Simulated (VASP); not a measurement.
# SrO (P1) in VASP: single point with PBE

Aim: the single point of SrO with PBE.

Everything below comes from runs of VASP 6.6.1. Logs are shortened: lines on timing, memory, paths and dates and some standing lists are left out, and cuts for length are marked.

## 1. The cell of the first run

The typed cell holds 16 atoms: a = 7.246 Å, b = 7.246 Å, c = 7.302 Å, α = 75.64°, β = 60.25°, γ = 60.00°.

## 2. Single point, PBE

The input, INCAR:

```
SYSTEM = SrO
PREC     = Accurate       ! precision mode
ENCUT    = 520            ! plane-wave cutoff, eV
EDIFF    = 1E-6           ! SCF threshold, eV
ISMEAR   = -1             ! smearing method
SIGMA    = 0.1551         ! smearing width, eV
LREAL    = Auto         
LASPH    = .TRUE.         ! aspherical terms in the spheres
NELM     = 80             ! most SCF steps
ALGO     = Normal         ! electronic algorithm
ISIF     = 2              ! what is computed and relaxed
LWAVE    = .FALSE.        ! write WAVECAR
LCHARG   = .FALSE.        ! write CHGCAR
GGA      = PE             ! functional
NBANDS   = 78             ! bands
```

The input, KPOINTS:

```
Automatic mesh
0
Gamma
  2 2 2
  0.5 0.5 0.5
```

The input, POSCAR:

```
SrO
1.0
   -7.2459561971      0.0000000000      0.0000000000
   -3.6229780985     -6.2751821414      0.0000000000
   -3.6229780985      0.0000000000      6.3392428589
Sr O
8 8
Direct
    0.5415903969      0.1717875236      0.2505395416
    0.0549191452      0.1684010083      0.2492223496
    0.5382087811      0.6632440153      0.2524848843
    0.0280724472      0.6772243266      0.2571747189
    0.9605929016      0.3222261847      0.7520833491
    0.4601088352      0.3231989055      0.7462335969
    0.9598956247      0.8428982428      0.7463604259
    0.4519094995      0.8305150165      0.7485758324
    0.4870725584      0.5019548324     -0.0001318769
    0.0061914477      0.4947599815      0.0013553669
    0.4829980931      0.0107759422     -0.0137276646
    0.0292105824     -0.0139148152     -0.0089565901
    0.2590865733      0.4825936414      0.4923338748
    0.7512382079      0.5121833801      0.5049438981
    0.2611257363      0.0060783893      0.4950307268
    0.7536367795     -0.0216145120      0.4806597677
```

Potentials or basis: VASP PAW PBE potentials, release 64 (Sr_sv, O).

The run is started by

```bash
> cat potpaw_PBE.64/Sr_sv/POTCAR potpaw_PBE.64/O/POTCAR > POTCAR
> mpirun -np 1 vasp_std > vasp.out
```

OUTCAR:

```text
SYSTEM = SrO
   PREC = Accurate
   ENCUT = 520
   EDIFF = 1E-6
   ISMEAR = -1
   LREAL = Auto
   LASPH = .TRUE.
   NELM = 80
   ISIF = 2
   GGA = PE

 ion  position               nearest neighbor table
   1  0.542  0.172  0.251-  13 2.48  16 2.53  15 2.56   9 2.61  11 2.77  12 2.78   2 3.54   3 3.55
                             4 3.57   4 3.68   3 3.69   2 3.70   6 3.72   5 3.75   5 3.80   7 3.80
   2  0.055  0.168  0.249-  11 2.50  10 2.58  15 2.59  12 2.68  14 2.70  16 2.78   1 3.54   3 3.59
                             4 3.61   4 3.65   3 3.66   1 3.70   6 3.73   5 3.74   7 3.76   5 3.82
   3  0.538  0.663  0.252-  13 2.62  15 2.65   9 2.66  14 2.67  10 2.67  11 2.76   1 3.55   2 3.59
                             4 3.62   4 3.63   2 3.66   1 3.69   7 3.76   8 3.76   6 3.79   5 3.83
   4  0.028  0.677  0.257-  16 2.36  14 2.54  12 2.57   9 2.64  10 2.64  13 2.65   1 3.57   2 3.61
                             3 3.62   3 3.63   2 3.65   1 3.68   8 3.74   7 3.77   8 3.81   7 3.82
   5  0.961  0.322  0.752-  15 2.57  12 2.60  14 2.62  13 2.64  10 2.67   9 2.70   7 3.49   8 3.56
                             6 3.60   6 3.64   8 3.69   2 3.74   1 3.75   7 3.76   1 3.80   2 3.82
   6  0.460  0.323  0.746-  11 2.48  10 2.61  13 2.61   9 2.64  14 2.73  16 2.74   7 3.55   8 3.60
                             5 3.60   5 3.64   8 3.65   7 3.70   1 3.72   2 3.73   3 3.79   1 3.82
   7  0.960  0.843  0.746-  12 2.62  15 2.66  11 2.71  10 2.72  16 2.73  13 2.78   5 3.49   8 3.53
                             6 3.55   6 3.70   8 3.72   2 3.76   3 3.76   5 3.76   4 3.77   1 3.80
   8  0.452  0.831  0.749-  12 2.44  14 2.53  15 2.56  11 2.56   9 2.61  16 2.61   7 3.53   5 3.56
                             6 3.60   6 3.65   5 3.69   7 3.72   4 3.74   3 3.76   4 3.81   1 3.82
   9  0.487  0.502  1.000-   8 2.61   1 2.61   6 2.64   4 2.64   3 2.66   5 2.70
  10  0.006  0.495  0.001-   2 2.58   6 2.61   4 2.64   5 2.67   3 2.67   7 2.72
  11  0.483  0.011  0.986-   6 2.48   2 2.50   8 2.56   7 2.71   3 2.76   1 2.77
  12  0.029  0.986  0.991-   8 2.44   4 2.57   5 2.60   7 2.62   2 2.68   1 2.78
  13  0.259  0.483  0.492-   1 2.48   6 2.61   3 2.62   5 2.64   4 2.65   7 2.78
  14  0.751  0.512  0.505-   8 2.53   4 2.54   5 2.62   3 2.67   2 2.70   6 2.73
  15  0.261  0.006  0.495-   1 2.56   8 2.56   5 2.57   2 2.59   3 2.65   7 2.66
  16  0.754  0.978  0.481-   4 2.36   1 2.53   8 2.61   7 2.73   6 2.74   2 2.78

  LATTYP: Found a face centered orthorhombic cell.
 ALAT       =     7.2459561971
 B/A-ratio  =     1.7320508076
 C/A-ratio  =     1.7497325919

  Lattice vectors:

 A1 = (   0.0000000001,  -6.2751821414,   6.3392428589)
 A2 = (  -3.6229780985,   0.0000000000,   6.3392428589)
 A3 = (  -3.6229780985,  -6.2751821414,   0.0000000000)

Analysis of symmetry for initial positions (statically):
=====================================================================
 Subroutine PRICEL returns:
 Original cell was already a primitive cell.

 Routine SETGRP: Setting up the symmetry group for a
 face centered orthorhombic supercell.

 Subroutine GETGRP returns: Found  1 space group operations
 (whereof  1 operations were pure point group operations)
[... 152 lines left out ...]
   IALGO  =     38    algorithm
   IMIX   =      4    mixing-type and parameters
     AMIX     =   0.40;   BMIX     =  1.00
     AMIX_MAG =   1.60;   BMIX_MAG =  1.00
  volume/ion in A,a.u.               =      18.02       121.57
  Fermi-wavevector in a.u.,A,eV,Ry     =   1.248988  2.360246 21.224702  1.559972
  Thomas-Fermi vector in A             =   2.383050
   LORBIT       =      0    0 simple, 1 ext, 2 COOP (PROOUT), +10 PAW based schemes
   GGA     = PE    functional components
   LHFCALC =     F    Hartree Fock is set to
   AEXX    =    0.0000 exact exchange contribution
   IVDW    =     0    specifies the selected vdW correction
   LEPSILON=     F    determine dielectric tensor
   LRPA    =     F    only Hartree local field effects (RPA)
 non-spin polarized calculation
  energy-cutoff  :      520.00
  volume of cell :      288.24
 maximum number of plane-waves:      7769
 NGX is ok and might be reduce to    54

 number of electron     127.9999998 magnetization

 Free energy of the ion-electron system (eV)
  ---------------------------------------------------
  ext. energy  EPLUGINS =         0.00000000
  ---------------------------------------------------
  free energy    TOTEN  =       -94.33477839 eV

  energy without entropy =      -94.33463025  energy(sigma->0) =      -94.33470432

 E-fermi :   3.4741     XC(G=0):  -9.7452

 val. band max:        1.7895173312   @ k =   0.2500   0.2500   0.2500
 cond. band min:       5.0894832279   @ k =   0.2500   0.2500   0.5000
 fundamental gap:      3.2999658967
 Fermi energy:         3.4740679919

 k-point     1 :       0.2500    0.2500    0.2500
  band No.  band energies     occupation
      1     -31.7599      2.00000
      2     -31.4801      2.00000
      3     -31.2418      2.00000
      4     -31.1965      2.00000
      5     -31.1458      2.00000
      6     -31.0943      2.00000
[... 1253 lines left out ...]
     75       7.8152      0.00000
     76       7.9580      0.00000
 [bands above 76 left out]

------------------------ aborting loop because EDIFF is reached ----------------------------------------

  FORCE on cell =-STRESS in cart. coord.  units (eV):
  Direction    XX          YY          ZZ          XY          YZ          ZX
  --------------------------------------------------------------------------------------
  -------------------------------------------------------------------------------------
  Total       -3.2238082     -2.4047833     -4.4347381     -0.1266592     -0.6340070      0.6016836
  in kB      -17.9192716    -13.3667892    -24.6501250     -0.7040249     -3.5240752      3.3444084
  external PRESSURE =     -18.6453953 kB  Pullay stress =       0.0000000 kB

 VOLUME and BASIS-vectors are now :
 -----------------------------------------------------------------------------
  energy-cutoff  :      520.00
  volume of cell :      288.24
      direct lattice vectors                 reciprocal lattice vectors
    -7.245956197  0.000000000  0.000000000    -0.138008011  0.079678962 -0.078873773
    -3.622978098 -6.275182141  0.000000000     0.000000000 -0.159357924  0.000000000
    -3.622978098  0.000000000  6.339242859     0.000000000  0.000000000  0.157747545

 POSITION                                       TOTAL-FORCE (eV/Angst)
 -----------------------------------------------------------------------------------
     -5.45442     -1.07800      1.58823         0.167823      0.118831     -0.102174
     -1.91098     -1.05675      1.57988         0.392384     -0.115575     -0.374102
     -7.21750     -4.16198      1.60056        -0.136927     -0.008045     -0.290145
     -3.58872     -4.24971      1.63029        -0.174492      0.807173     -0.520057
    -10.85261     -2.02203      4.76764        -0.286088     -0.699518     -0.001932
     -7.20846     -2.02813      4.73056         0.064521     -0.499059      0.236627
[... 8 lines left out ...]
     -3.70761     -0.03814      3.13812         0.703528      0.220776     -0.094683
    -10.74691     -6.13955      3.04702        -0.759080     -0.952845      0.672372
 -----------------------------------------------------------------------------------
    total drift:                               -0.000103     -0.004757      0.002803

  FREE ENERGIE OF THE ION-ELECTRON SYSTEM (eV)
  ---------------------------------------------------
  free  energy   TOTEN  =       -94.3347783924 eV

  energy  without entropy=      -94.3346302511  energy(sigma->0) =      -94.33470432
```

stdout:

```text
POSCAR found type information on POSCAR SrO
 POSCAR found :  2 types and      16 ions
 scaLAPACK will be used
 LDA part: xc-table for (Slater+PW92), standard interpolation
 POSCAR, INCAR and KPOINTS ok, starting setup
 FFT: planning ... GRIDC
 FFT: planning ... GRID_SOFT
 FFT: planning ... GRID
 WAVECAR not read
 entering main loop
```

Run time: 14 min. Hardware: 1 thread of Intel Xeon Platinum 8259CL at 2.50GHz (Skylake/Cascade Lake), shared host; peak memory 0.51 GiB.

What came out:

```
Free energy            : -94.3348 eV
Pressure               : -1.9 GPa
Largest force          : 1.391 eV/Å
Band gap on the k mesh : 3.30 eV (least direct gap 3.37 eV)
```

Forces in eV/Å, atoms in the order of the input:
```
Sr   0.168  0.119 -0.102
Sr   0.392 -0.116 -0.374
Sr  -0.137 -0.008 -0.290
Sr  -0.174  0.807 -0.520
Sr  -0.286 -0.700 -0.002
Sr   0.065 -0.499  0.237
Sr   0.362  0.716  0.216
Sr  -0.551  0.290  0.042
O   -0.476  0.364 -0.015
O    0.420 -0.250 -0.163
O   -0.767  0.346  0.205
O    0.870 -0.566  0.066
O   -0.355 -0.459  0.329
O    0.526  0.686 -0.205
O    0.704  0.221 -0.095
O   -0.759 -0.953  0.672
```

Caveat: the k points lie up to 0.56 Å⁻¹ apart; the atoms stand as in a frame of molecular dynamics; a shifted mesh leaves out Γ, where band edges can lie; forces of over 1 eV/Å act on the atoms, so gaps and moduli don't describe the material at rest. A k mesh can miss the band edges.
